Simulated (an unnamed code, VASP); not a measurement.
GaN: VASP beside the unnamed code

INCAR

```
SYSTEM = GaN
ALGO     = Normal         ! electronic algorithm
EDIFF    = 1E-6           ! SCF threshold, eV
ENCUT    = 520            ! plane-wave cutoff, eV
GGA      = PE             ! functional
ISIF     = 2              ! what is computed and relaxed
ISMEAR   = 0              ! smearing method
LASPH    = .True.         ! aspherical terms in the spheres
LCHARG   = .False.        ! write CHGCAR
LREAL    = .False.        ! projectors in reciprocal space
LWAVE    = .False.        ! write WAVECAR
NBANDS   = 46             ! bands
NELM     = 80             ! most SCF steps
PREC     = Accurate       ! precision mode
SIGMA    = 0.05           ! smearing width, eV
```

KPOINTS

```
k-points
0
Gamma
  6 6 6
  0 0 0
```

The input POSCAR:

```
GaN
1.0
    4.5070012150      0.0000000000      0.0000000000
    0.0000000000     -4.5070012150      0.0000000000
    0.0000000000      0.0000000000     -4.5070012150
Ga N
4 4
Direct
    0.0000000000      0.5000000000      0.4334368939
    0.5000000000      0.0000000000      0.5000000000
    0.5000000000      0.5000000000      0.0000000000
    0.0000000000      0.0000000000      0.0000000000
    0.7500000000      0.7500000000      0.7500000000
    0.2500000000      0.2500000000      0.7500000000
    0.2500000000      0.7500000000      0.2500000000
    0.7500000000      0.2500000000      0.2500000000
```

Input for the unnamed code:

```yaml
crystal:
  lattice:
    - [4.507001215, 0.0, 0.0]
    - [0.0, -4.507001215, 0.0]
    - [0.0, 0.0, -4.507001215]
  atoms:
    - { symbol: Ga, position: [0.0, 0.5, 0.4334368939] }
    - { symbol: Ga, position: [0.5, 0.0, 0.5] }
    - { symbol: Ga, position: [0.5, 0.5, 0.0] }
    - { symbol: Ga, position: [0.0, 0.0, 0.0] }
    - { symbol: "N", position: [0.75, 0.75, 0.75] }
    - { symbol: "N", position: [0.25, 0.25, 0.75] }
    - { symbol: "N", position: [0.25, 0.75, 0.25] }
    - { symbol: "N", position: [0.75, 0.25, 0.25] }
basis:
  ecutwfc: 420
kpoints:
  mp_grid: { grid: [6, 6, 6] }
hamiltonian:
  xc: pbe
scf:
  occupations: { method: gaussian, width: 0.05 }
output:
  forces: true
  stress: true
  eigenvalues: true
```

Alike in both runs: task single point; functional PBE; k mesh 6 × 6 × 6; occupations gaussian, width 0.05 eV; no spin polarisation.

```csv
,VASP,unnamed code
version,VASP 6.6.1,unnamed code
potentials or method,"VASP PAW PBE potentials, release 64 (Ga_d, N), cutoff 520 eV","scalar-relativistic, plane waves, PAW"
valence electrons in the cell,72,72
```

The unnamed code gave:

- gap on the k mesh at the Fermi level (eV): 1.39
- least direct gap on the mesh (eV): 1.39
- pressure (GPa): 7.7
- traceless stress, the component that is largest in VASP (GPa): -4.95
- rms of the force components (eV/Å): 1.265

What did VASP give for the same quantities?

gap on the k mesh at the Fermi level (eV): 1.39; least direct gap on the mesh (eV): 1.39; pressure (GPa): 7.7; traceless stress, the component that is largest in VASP (GPa): -4.82; rms of the force components (eV/Å): 1.255.

Atom by atom the forces differ by 0.016 eV/Å (rms over components).

Run times:

- unnamed code: 10 s of wall time on 2 threads of an Arm Neoverse V1, started by `dft run input.yaml --threads 2 --pin off --max-ram 5120MiB --backend cpu --events-out ev --progress --plain --runs-dir out`.

Each run was timed once on a shared host, so it is rough. A run may also have computed things that aren't shown. The unnamed code was a development build.
